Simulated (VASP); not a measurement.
# CoSbH4 (F-43m) in VASP: further runs

The runs below take CoSbH4 through single point, with PBE.

Everything below comes from runs of VASP 6.6.1. Logs are shortened: lines on timing, memory, paths and dates and some standing lists are left out, and cuts for length are marked.

**1. The cell of the first run**

The structure is cubic, space group F-43m (No. 216). The conventional cell has a = 5.844 Å, b = 5.844 Å, c = 5.844 Å, α = 90.00°, β = 90.00°, γ = 90.00°. Within 3.2 Å of Co (site symmetry -43m) lie 12 H at 2.39 Å and 4 Sb at 2.53 Å. Within 3.3 Å of Sb (site symmetry -43m) lie 4 Co at 2.53 Å and 12 H at 2.53 Å. Within 1.8 Å of H (site symmetry 3m) lie 3 H at 1.36 Å.

The cell was generated, and may not be a known phase.

**2. Single point, PBE, collinear spin, ferromagnetic start**

File INCAR:

```
PREC     = Accurate       # precision mode
ENCUT    = 600            # plane-wave cutoff, eV
EDIFF    = 1E-6           # SCF threshold, eV
ISMEAR   = 0              # smearing method
SIGMA    = 0.2            # smearing width, eV
LREAL    = F              # projectors in reciprocal space
LASPH    = T              # aspherical terms in the spheres
NELM     = 200            # most SCF steps
ALGO     = Normal         # electronic algorithm
ISIF     = 2              # what is computed and relaxed
LWAVE    = F              # write WAVECAR
LCHARG   = F              # write CHGCAR
ISPIN    = 2              # spin polarisation
MAGMOM   = 3 0 0 0 0 0    # initial moments
LORBIT   = 11             # projections on sites
LMAXMIX  = 4              # l up to which the mixer works
GGA      = PE             # functional
NBANDS   = 22             # bands
GGA_COMPAT= F
```

File KPOINTS:

```
Automatic mesh
0
Gamma
  4 4 4
```

File POSCAR:

```
CoSbH4
1.0
    0.0000000000      2.9221821083      2.9221821083
    2.9221821083      0.0000000000      2.9221821083
    2.9221821083      2.9221821083      0.0000000000
Co Sb H
1 1 4
Direct
    0.7500000000      0.7500000000      0.7500000000
    0.0000000000      0.0000000000      0.0000000000
    0.4178042939      0.7465871182      0.4178042939
    0.4178042939      0.4178042939      0.4178042939
    0.7465871182      0.4178042939      0.4178042939
    0.4178042939      0.4178042939      0.7465871182
```

Potentials or basis: VASP PAW PBE potentials, release 64 (Co, Sb, H).

Launch:

```
cat potpaw_PBE.64/Co/POTCAR potpaw_PBE.64/Sb/POTCAR potpaw_PBE.64/H/POTCAR > POTCAR
mpirun -np 1 vasp_std > vasp.out
```

OUTCAR:

```text
PREC = Accurate
   ENCUT = 600
   EDIFF = 1E-6
   ISMEAR = 0
   LREAL = F
   LASPH = T
   NELM = 200
   ISIF = 2
   ISPIN = 2
   LORBIT = 11
   GGA = PE

 ion  position               nearest neighbor table
   1  0.750  0.750  0.750-   2 2.53   2 2.53   2 2.53   2 2.53
   2  0.000  0.000  0.000-   1 2.53   1 2.53   1 2.53   1 2.53
   3  0.418  0.747  0.418-
   4  0.418  0.418  0.418-
   5  0.747  0.418  0.418-
   6  0.418  0.418  0.747-

  LATTYP: Found a face centered cubic cell.
 ALAT       =     5.8443642166

  Lattice vectors:

 A1 = (   0.0000000000,   2.9221821083,   2.9221821083)
 A2 = (   2.9221821083,   0.0000000000,   2.9221821083)
 A3 = (   2.9221821083,   2.9221821083,   0.0000000000)

Analysis of symmetry for initial positions (statically):
=====================================================================
 Subroutine PRICEL returns:
 Original cell was already a primitive cell.

 Routine SETGRP: Setting up the symmetry group for a
 face centered cubic supercell.

 Subroutine GETGRP returns: Found 24 space group operations
 (whereof 24 operations were pure point group operations)
 out of a pool of 48 trial point group operations.

The static configuration has the point symmetry T_d .

Analysis of symmetry for dynamics (positions and initial velocities):
=====================================================================
 Subroutine PRICEL returns:
 Original cell was already a primitive cell.

 Routine SETGRP: Setting up the symmetry group for a
 face centered cubic supercell.

 Subroutine GETGRP returns: Found 24 space group operations
 (whereof 24 operations were pure point group operations)
 out of a pool of 48 trial point group operations.

The dynamic configuration has the point symmetry T_d .

Analysis of structural, dynamic, and magnetic symmetry:
=====================================================================
 Subroutine PRICEL returns:
 Original cell was already a primitive cell.

 Routine SETGRP: Setting up the symmetry group for a
 face centered cubic supercell.

 Subroutine GETGRP returns: Found 24 space group operations
 (whereof 24 operations were pure point group operations)
 out of a pool of 48 trial point group operations.

The overall configuration has the point symmetry T_d .

 Subroutine INISYM returns: Found 24 space group operations
 (whereof 24 operations are pure point group operations),
 and found     1 'primitive' translations

----------------------------------------------------------------------------------------

                                     Primitive cell

  volume of cell :      49.9059

  direct lattice vectors                    reciprocal lattice vectors
     0.000000000  2.922182108  2.922182108    -0.171105010  0.171105010  0.171105010
     2.922182108  0.000000000  2.922182108     0.171105010 -0.171105010  0.171105010
     2.922182108  2.922182108  0.000000000     0.171105010  0.171105010 -0.171105010

  length of vectors
     4.132589569  4.132589569  4.132589569     0.296362571  0.296362571  0.296362571

  position of ions in fractional coordinates (direct lattice)
     0.750000000  0.750000000  0.750000000
     0.000000000  0.000000000  0.000000000
     0.417804294  0.746587118  0.417804294
     0.417804294  0.417804294  0.417804294
     0.746587118  0.417804294  0.417804294
     0.417804294  0.417804294  0.746587118

  ion indices of the primitive-cell ions
   primitive index   ion index
                 1           1
                 2           2
                 3           3
                 4           4
                 5           5
                 6           6

----------------------------------------------------------------------------------------

 KPOINTS: Automatic mesh

Automatic generation of k-mesh.
 Grid dimensions read from file:
 generate k-points for:    4    4    4

 Generating k-lattice:

  Cartesian coordinates                     Fractional coordinates (reciprocal lattice)
    -0.042776253  0.042776253  0.042776253     0.250000000  0.000000000  0.000000000
     0.042776253 -0.042776253  0.042776253     0.000000000  0.250000000  0.000000000
     0.042776253  0.042776253 -0.042776253     0.000000000  0.000000000  0.250000000

  Length of vectors
     0.074090643  0.074090643  0.074090643

  Shift w.r.t. Gamma in fractional coordinates (k-lattice)
     0.000000000  0.000000000  0.000000000

 Subroutine IBZKPT returns following result:
 ===========================================

 Found      8 irreducible k-points:

 Following reciprocal coordinates:
            Coordinates               Weight
  0.000000  0.000000  0.000000      1.000000
  0.250000  0.000000  0.000000      8.000000
  0.500000  0.000000  0.000000      4.000000
  0.250000  0.250000  0.000000      6.000000
  0.500000  0.250000  0.000000     24.000000
 -0.250000  0.250000  0.000000     12.000000
  0.500000  0.500000  0.000000      3.000000
 -0.250000  0.500000  0.250000      6.000000
   k-points           NKPTS =      8   k-points in BZ     NKDIM =      8   number of bands    NBANDS=     22
   number of dos      NEDOS =    301   number of ions     NIONS =      6
   total plane-waves  NPLWV =  46656
   dimension x,y,z NGX =    36 NGY =   36 NGZ =   36
   dimension x,y,z NGXF=    72 NGYF=   72 NGZF=   72
   ions per type =               1   1   4
   NGX,Y,Z   is equivalent  to a cutoff of  14.48, 14.48, 14.48 a.u.
   NGXF,Y,Z  is equivalent  to a cutoff of  28.96, 28.96, 28.96 a.u.
 SYSTEM =  unknown system
   PREC   = accura    normal or accurate (medium, high low for compatibility)
   ISTART =      0    job   : 0-new  1-cont  2-samecut
   ICHARG =      2    charge: 1-file 2-atom 10-const
   ISPIN  =      2    spin polarized calculation?
   LNONCOLLINEAR =      F non collinear calculations
   LSORBIT =      F    spin-orbit coupling
   LASPH  =      T    aspherical Exc in radial PAW
   ENCUT  =  600.0 eV  44.10 Ry    6.64 a.u.   8.25  8.25  8.25*2*pi/ulx,y,z
   NELM   =    200;   NELMIN=  2; NELMDL= -5     # of ELM steps
   EDIFF  = 0.1E-05   stopping-criterion for ELM
   LREAL  =      F    real-space projection
   EDIFFG = 0.1E-04   stopping-criterion for IOM
   NSW    =      0    number of steps for IOM
   IBRION =     -1    ionic relax: 0-MD 1-quasi-New 2-CG
   NFREE  =      0    steps in history (QN), initial steepest desc. (CG)
   ISIF   =      2    stress and relaxation
   ISYM   =      2    0-nonsym 1-usesym 2-fastsym
   POTIM  = 0.5000    time-step for ionic-motion
   TEBEG  =    0.0;   TEEND  =   0.0 temperature during run
   PSTRESS=    0.0 pullay stress
   NELECT =      18.0000    total number of electrons
   NUPDOWN=      -1.0000    fix difference up-down
   EMIN   =  10.00;   EMAX   =-10.00  energy-range for DOS
   EFERMI =   0.00;   METHOD = LEGACY
   ISMEAR =     0;   SIGMA  =   0.20  broadening in eV -4-tet -1-fermi 0-gaus
   EFERMI_NEDOS =   21; number of points for ismear=-14 and -15
   IALGO  =     38    algorithm
   IMIX   =      4    mixing-type and parameters
     AMIX     =   0.40;   BMIX     =  1.00
     AMIX_MAG =   1.60;   BMIX_MAG =  1.00
  volume/ion in A,a.u.               =       8.32        56.13
  Fermi-wavevector in a.u.,A,eV,Ry     =   1.165329  2.202152 18.476585  1.357991
  Thomas-Fermi vector in A             =   2.301856
   LORBIT       =     11    0 simple, 1 ext, 2 COOP (PROOUT), +10 PAW based schemes
   GGA     = PE    functional components
   LHFCALC =     F    Hartree Fock is set to
   AEXX    =    0.0000 exact exchange contribution
   IVDW    =     0    specifies the selected vdW correction
   LEPSILON=     F    determine dielectric tensor
   LRPA    =     F    only Hartree local field effects (RPA)
 spin polarized calculation
 Gauss-broadening in eV      SIGMA  =   0.20
  energy-cutoff  :      600.00
  volume of cell :       49.91
 maximum number of plane-waves:      1700
 NGX is ok and might be reduce to    36

 number of electron      18.0000002 magnetization       0.5723222

 Free energy of the ion-electron system (eV)
  ---------------------------------------------------
  ext. energy  EPLUGINS =         0.00000000
  ---------------------------------------------------
  free energy    TOTEN  =       -19.11997444 eV

  energy without entropy =      -19.07480333  energy(sigma->0) =      -19.09738889

 E-fermi :   7.3472     XC(G=0): -11.0537

 val. band max:        7.3143351880   @ k =  -0.2500   0.2500   0.0000
 cond. band min:       7.5172050945   @ k =   0.2500   0.2500   0.0000
 fundamental gap:      0.2028699065
 Fermi energy:         7.3471755675

 spin component 1

 k-point     1 :       0.0000    0.0000    0.0000
  band No.  band energies     occupation
      1      -6.1629      1.00000
      2       1.8504      1.00000
      3       3.8622      1.00000
      4       3.8622      1.00000
      5       3.8622      1.00000
      6       5.8262      1.00000
[... 181 lines left out ...]
     20      20.9463      0.00000
     21      22.0990      0.00000
 Fermi energy:         7.3471755675

 spin component 2

 k-point     1 :       0.0000    0.0000    0.0000
  band No.  band energies     occupation
      1      -6.1418      1.00000
      2       1.8796      1.00000
      3       4.0835      1.00000
      4       4.0835      1.00000
      5       4.0835      1.00000
      6       6.2841      1.00000
[... 181 lines left out ...]
     20      21.0000      0.00000
     21      22.1555      0.00000
 [bands above 21 left out]

------------------------ aborting loop because EDIFF is reached ----------------------------------------

  FORCE on cell =-STRESS in cart. coord.  units (eV):
  Direction    XX          YY          ZZ          XY          YZ          ZX
  --------------------------------------------------------------------------------------
  -------------------------------------------------------------------------------------
  Total       -0.1302123     -0.1302123     -0.1302123      0.0000000      0.0000000     -0.0000000
  in kB       -4.1803321     -4.1803321     -4.1803321      0.0000000      0.0000000     -0.0000000
  external PRESSURE =      -4.1803321 kB  Pullay stress =       0.0000000 kB

 VOLUME and BASIS-vectors are now :
 -----------------------------------------------------------------------------
  energy-cutoff  :      600.00
  volume of cell :       49.91
      direct lattice vectors                 reciprocal lattice vectors
     0.000000000  2.922182108  2.922182108    -0.171105010  0.171105010  0.171105010
     2.922182108  0.000000000  2.922182108     0.171105010 -0.171105010  0.171105010
     2.922182108  2.922182108  0.000000000     0.171105010  0.171105010 -0.171105010

 POSITION                                       TOTAL-FORCE (eV/Angst)
 -----------------------------------------------------------------------------------
      4.38327      4.38327      4.38327        -0.000000     -0.000000     -0.000000
      0.00000      0.00000      0.00000        -0.000000     -0.000000     -0.000000
      3.40256      2.44180      3.40256         0.021619     -0.021619      0.021619
      2.44180      2.44180      2.44180        -0.021619     -0.021619     -0.021619
      2.44180      3.40256      3.40256        -0.021619      0.021619      0.021619
      3.40256      3.40256      2.44180         0.021619      0.021619     -0.021619
 -----------------------------------------------------------------------------------
    total drift:                                0.000000      0.000000      0.000000

  FREE ENERGIE OF THE ION-ELECTRON SYSTEM (eV)
  ---------------------------------------------------
  free  energy   TOTEN  =       -19.1199744431 eV

  energy  without entropy=      -19.0748033288  energy(sigma->0) =      -19.09738889

 total charge

# of ion       s       p       d       tot
------------------------------------------
    1        0.412   0.372   7.459   8.243
    2        1.146   1.195   0.089   2.430
    3        0.405   0.027   0.000   0.432
    4        0.405   0.027   0.000   0.432
    5        0.405   0.027   0.000   0.432
    6        0.405   0.027   0.000   0.432
--------------------------------------------------
tot          3.179   1.674   7.548  12.401

 magnetization (x)

# of ion       s       p       d       tot
------------------------------------------
    1        0.000   0.008   0.532   0.540
    2        0.017  -0.010  -0.002   0.005
    3        0.003   0.000   0.000   0.003
    4        0.003   0.000   0.000   0.003
    5        0.003   0.000   0.000   0.003
    6        0.003   0.000   0.000   0.003
--------------------------------------------------
tot          0.030  -0.001   0.530   0.558
```

It took 32 s on 1 thread of Intel Xeon 8481C, shared host; peak memory 0.24 GiB.

What came out:

| Property | Result |
| --- | --- |
| Free energy | -19.1200 eV |
| Pressure | -0.4 GPa |
| Largest force | 0.037 eV/Å |
| Net moment | 0.57 μB per cell |
| Site moments | Co +0.54; Sb +0.01; H +0.00 μB |
| Valence electrons inside the program's atomic spheres | Co 8.24; Sb 2.43; H 0.43 |

Forces on the atoms (eV/Å):
```
Co   0.000  0.000  0.000
Sb   0.000  0.000  0.000
H    0.022 -0.022  0.022
H   -0.022 -0.022 -0.022
H   -0.022  0.022  0.022
H    0.022  0.022 -0.022
```

Caveat: the k points lie up to 0.47 Å⁻¹ apart; spin-orbit coupling is left out, which moves the levels of the heavy elements; a cell with one magnetic atom can't hold antiferromagnetic order, which such compounds often take.

(Part 1 of 2 ends here.)
